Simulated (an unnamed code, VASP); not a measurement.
Si4O7: VASP beside the unnamed code

```
CELL_PARAMETERS angstrom
0.00000 4.15486 -2.66143
0.00000 -4.15486 -2.66143
-4.15486 0.00000 2.66143
ATOMIC_POSITIONS crystal
Si 0.25000 0.75000 0.50000
Si 0.75000 0.25000 0.50000
Si 0.00000 0.00000 0.00000
Si 0.50000 0.50000 0.00000
O 0.00000 0.30556 0.30556
O 0.55556 0.75000 0.80556
O 0.05556 0.25000 0.80556
O 0.00000 0.69444 0.69444
O 0.47873 0.19444 0.67316
O 0.94444 0.75000 0.19444
O 0.44444 0.25000 0.19444
```

Change from the starting cell: O vacancy; atom 9 moved 0.000 of the way to it and -0.125 Å across, host rigid.

Alike in both runs: task single point; functional LDA; k mesh 6 × 6 × 6; occupations gaussian, width 0.05 eV; no spin polarisation.

|  | VASP | unnamed code |
| --- | --- | --- |
| version | VASP 6.6.1 | unnamed code |
| potentials or method | VASP PAW LDA potentials, release 64 (Si, O), cutoff 520 eV | scalar-relativistic, plane waves, PAW |
| valence electrons in the cell | 58 | 58 |

VASP gave:

* gap on the k mesh at the Fermi level (eV): 1.90
* least direct gap on the mesh (eV): 2.39
* pressure (GPa): -1.2
* traceless stress, the component that is largest in VASP (GPa): -2.97
* rms of the force components (eV/Å): 0.489

Problem. What did the unnamed code give for the same quantities?

Solution. gap on the k mesh at the Fermi level (eV): 1.90; least direct gap on the mesh (eV): 2.40; pressure (GPa): -2.2; traceless stress, the component that is largest in VASP (GPa): -2.85; rms of the force components (eV/Å): 0.476.

LDA's correlation is that of Perdew and Zunger in VASP and of Perdew and Wang (1992) in the unnamed code. Atom by atom the forces differ by 0.021 eV/Å (rms over components).

Cost of the runs:

- unnamed code: 10 s of wall time on 4 threads of an Arm Neoverse V1, started by `dft run input.yaml --threads 4 --pin off --max-ram 8192MiB --backend cpu --events-out ev --progress --plain --runs-dir out`.

Each run was timed once on a host shared with other jobs, which can slow it. A run may also have computed things that aren't shown. The unnamed code was a development build.
